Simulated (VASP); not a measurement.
The system is PtS2.

```
Pt S
1.0
     3.23826    0.00000    0.00000
    -1.61913    2.80441    0.00000
     0.00000    0.00000   12.15853
Pt S
2 4
Direct
  0.33333 0.66667 0.25000
  0.66667 0.33333 0.75000
  0.66667 0.33333 0.38002
  0.66667 0.33333 0.11998
  0.33333 0.66667 0.88002
  0.33333 0.66667 0.61998
```

```yaml
Program: VASP 6.6.1
Task: relaxation of cell and atoms
Functional: PBEsol
Potentials_or_basis: VASP PAW PBE potentials, release 64 (Pt, S)
Cutoff: 600 eV
k_mesh: 9 × 9 × 2
Occupations: fermi-dirac, width 0.03 eV
Spin: no spin polarisation
```

At the start: pressure -0.8 GPa; volume 18.40 Å³/atom.

Task: Where does the relaxation end?

Result: Over 23 steps the energy falls by 104.7 meV/atom and the volume is 17.64 Å³/atom (-4.1 %); space group P6_3/mmc (No. 194, to 0.1 Å) before and after.

The path:
```tsv
step	energy change (eV)	largest force (eV/Å)	pressure (GPa)	volume (Å³)
1	0.0000	0.5277	-0.80	110.42
2	-0.3235	0.1436	3.23	108.80
3	-0.4065	0.6724	6.26	107.52
4	-0.5525	0.3252	2.05	110.44
5	-0.5821	0.0661	-1.04	112.87
6	-0.5827	0.0971	-0.65	112.54
7	-0.5856	0.1183	-0.53	112.27
8	-0.5910	0.1776	-0.07	111.44
9	-0.5854	0.2931	0.98	109.77
10	-0.5916	0.2108	0.23	110.99
11	-0.5948	0.1746	-0.07	110.86
12	-0.5998	0.0763	-0.91	110.46
13	-0.6039	0.0918	-0.74	109.94
14	-0.6147	0.1278	-0.20	108.40
15	-0.6222	0.1585	1.23	105.35
16	-0.6248	0.1063	0.97	105.02
17	-0.6260	0.0311	0.62	104.57
18	-0.6269	0.0155	0.37	104.90
19	-0.6275	0.0144	-0.11	105.51
20	-0.6277	0.0130	-0.12	105.56
21	-0.6281	0.0084	-0.06	105.69
22	-0.6281	0.0004	0.03	105.96
23	-0.6282	0.0034	-0.03	105.85
```

Final structure:
```yaml
crystal:
  lattice:
    - [3.42424, 0.00000, 0.00000]
    - [-1.71212, 2.96548, 0.00000]
    - [0.00000, 0.00000, 10.42345]
  atoms:
    - { symbol: Pt, position: [0.33333, 0.66667, 0.25000] }
    - { symbol: Pt, position: [0.66667, 0.33333, 0.75000] }
    - { symbol: S, position: [0.66667, 0.33333, 0.38528] }
    - { symbol: S, position: [0.66667, 0.33333, 0.11472] }
    - { symbol: S, position: [0.33333, 0.66667, 0.88528] }
    - { symbol: S, position: [0.33333, 0.66667, 0.61472] }
```

Caveat: the PAW data sets were made with another functional, which shifts forces and pressure a little.

The PBEsol cell relaxation behind this (6 atoms in its input) took 9.2 min of wall time on one MPI rank of Intel Xeon 6975P-C (Granite Rapids). Command: `mpirun -np 1 vasp_std > vasp.out`. The host was shared with other jobs.
